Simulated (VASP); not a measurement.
The system is Nb.

```
CELL_PARAMETERS angstrom
-1.66395 1.66395 1.66395
1.66395 -1.66395 1.66395
1.66395 1.66395 -1.66395
ATOMIC_POSITIONS crystal
Nb 0.00000 0.00000 0.00000
```

```yaml
Program: VASP 6.6.1
Task: relaxation of cell and atoms
Functional: PBE
Potentials_or_basis: VASP PAW PBE potentials, release 64 (Nb_sv)
Cutoff: 500 eV
k_mesh: 16 × 16 × 16
Occupations: methfessel-paxton, width 0.1 eV
Spin: no spin polarisation
```

At the start: pressure -3.2 GPa; volume 18.43 Å³/atom.

Problem. How do energy, volume and symmetry change on relaxing?

Solution. Over 3 steps the energy falls by 3.7 meV/atom and the volume is 18.07 Å³/atom (-1.9 %); space group Im-3m (No. 229, to 0.1 Å) before and after.

The path:
```csv
step,energy change (eV),largest force (eV/Å),pressure (GPa),volume (Å³)
1,0.0000,0.0000,-3.25,18.43
2,0.0082,0.0000,6.35,17.45
3,-0.0037,0.0000,-0.03,18.07
```

Final structure:
```
CELL_PARAMETERS angstrom
-1.65313 1.65313 1.65313
1.65313 -1.65313 1.65313
1.65313 1.65313 -1.65313
ATOMIC_POSITIONS crystal
Nb 0.00000 0.00000 0.00000
```

Timing: the PBE cell relaxation behind this took 60 s of wall time on one MPI rank of Intel Xeon 8481C. The command was `mpirun -np 1 vasp_std > vasp.out`. The host was shared with other jobs.
